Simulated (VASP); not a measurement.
Runs of VASP 6.6.1 on GaN. The structure is that of space group R3m (No. 160), or close to it. The cells are those of the table. 

```tsv
cell	gap on the mesh (eV)	pressure (GPa)	largest force (eV/Å)
a = 2.861 Å, angles 82.7°, 2 atoms	-	(a)	29.04
a = 2.839 Å, 2 atoms	none	200.5	65.54
a = 2.923 Å, angles 75.3°, 2 atoms	0.45	(c)	11.84
a = 3.037 Å, angles 67.3°, 2 atoms	1.06	13.1	3.06
a = 3.411 Å, angles 52.2°, 2 atoms	0.49	13.2	0.68
a = 3.660 Å, angles 45.7°, 2 atoms	none	(b)	0.47
a = 3.114 Å, angles 63.2°, 2 atoms	1.47	6.6	0.97
a = 4.014 Å, angles 38.9°, 2 atoms	none	53.1	1.34
a = 3.274 Å, angles 56.6°, 2 atoms	1.45	6.6	0.52
a = 4.381 Å, angles 33.6°, 2 atoms	none	70.1	2.90
```

Alike in all rows: task single point; level PBE; potentials or basis VASP PAW PBE potentials, release 64 (Ga_d, N); no spin polarisation; k mesh 12 × 12 × 12; cutoff (eV) 520; smearing gaussian 0.05 eV.

**Question.** Estimate the missing entries.

**Answer.** (a) 99.9; (b) 30.7; (c) 44.3.

Caveats: forces of over 1 eV/Å act on the atoms, so gaps and moduli don't describe the material at rest (some runs).

A k mesh can miss the band edges, and the runs leave out spin-orbit coupling on Ga.

A gap of «none» marks levels without a gap at the run's occupations.

Time and hardware: 10 timed runs behind this (PBE single point; inputs of 2 atoms) needed 18 to 65 s of wall time each (median 27 s), on one MPI rank of AMD EPYC 9R45 (Zen 5) or Intel Xeon 6975P-C (Granite Rapids). Launch command: `mpirun -np 1 vasp_std > vasp.out`. The hosts were shared, so the times are rough.
